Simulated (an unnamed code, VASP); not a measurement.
**Two plane-wave programs on SnO**

The input INCAR:

```
SYSTEM = SnO
PREC = Accurate
ENCUT = 600
EDIFF = 1E-6
ISMEAR = 0
SIGMA = 0.02
LREAL = .FALSE.
LASPH = .TRUE.
NELM = 100
ALGO = Normal
ISIF = 3
LWAVE = .FALSE.
LCHARG = .FALSE.
GGA = PE
IVDW = 12
IBRION = 2
NSW = 100
EDIFFG = -0.005
```

KPOINTS

```
regular mesh
0
G
  8 6 6
  0 0 0
```

Contents of POSCAR:

```
SnO
1.0
    3.3550050000      0.0000000000      0.0000000000
    0.0000000000      5.6741040000      0.0000000000
    0.0000000000      0.0000000000      4.2219700000
Sn O
2 2
Direct
    0.0000000000      0.2319090000      0.5131440000
    0.5000000000      0.7680910000      0.0131440000
    0.0000000000      0.8912500000      0.7368570000
    0.5000000000      0.1087500000      0.2368570000
```

Input for the unnamed code:

```yaml
crystal:
  lattice:
    - [3.355005, 0.0, 0.0]
    - [0.0, 5.674104, 0.0]
    - [0.0, 0.0, 4.22197]
  atoms:
    - { symbol: Sn, position: [0.0, 0.231909, 0.513144] }
    - { symbol: Sn, position: [0.5, 0.768091, 0.013144] }
    - { symbol: O, position: [0.0, 0.89125, 0.736857] }
    - { symbol: O, position: [0.5, 0.10875, 0.236857] }
basis:
  ecutwfc: 520.0
kpoints:
  mp_grid: { grid: [8, 6, 6] }
hamiltonian:
  xc: pbe
  dispersion: d3bj
scf:
  occupations: { method: gaussian, width: 0.02 }
output:
  forces: true
  stress: true
  eigenvalues: true
  write_density: true
  write_potential: true
  elf: true
  volumetric_format: npy
relax:
  adjacent_minimum: "off"
  f_tol: 0.005
  max_steps: 80
  cell: { stress_tol: 0.05 }
```

Alike in both runs: task relaxation of cell and atoms; functional PBE; dispersion D3(BJ); k mesh 8 × 6 × 6; occupations gaussian, width 0.02 eV; no spin polarisation.

```csv
,VASP,unnamed code
version,VASP 6.6.1,unnamed code
potentials or method,"VASP PAW PBE potentials, release 64 (Sn_d, O)","scalar-relativistic, plane waves, PAW"
plane-wave cutoff (eV),600,520
valence electrons in the cell,40,40
```

The unnamed code gave:

| Property | Result |
| --- | --- |
| gap on the k mesh at the Fermi level, each at its own relaxed structure (eV) | 1.32 |
| relaxed volume (Å³/atom) | 18.74 |
| relaxed length of the cell vector where the two differ most in proportion (Å) | 3.912 |

Problem. Which values does VASP return?

Solution. gap on the k mesh at the Fermi level, each at its own relaxed structure (eV): 1.27; relaxed volume (Å³/atom): 18.53; relaxed length of the cell vector where the two differ most in proportion (Å): 3.875.

Time and hardware:

- unnamed code: 78 s of wall time on 1 thread of an Intel Xeon 6975P-C (Granite Rapids), started by `dft run input.yaml --threads 1 --pin off --max-ram 2048MiB --backend cpu --events-out ev --progress --plain --runs-dir out`.

Each run was timed once on a shared host, so it is rough. The unnamed code's time covers its whole relaxation, of 8 steps. The unnamed code was a development build.
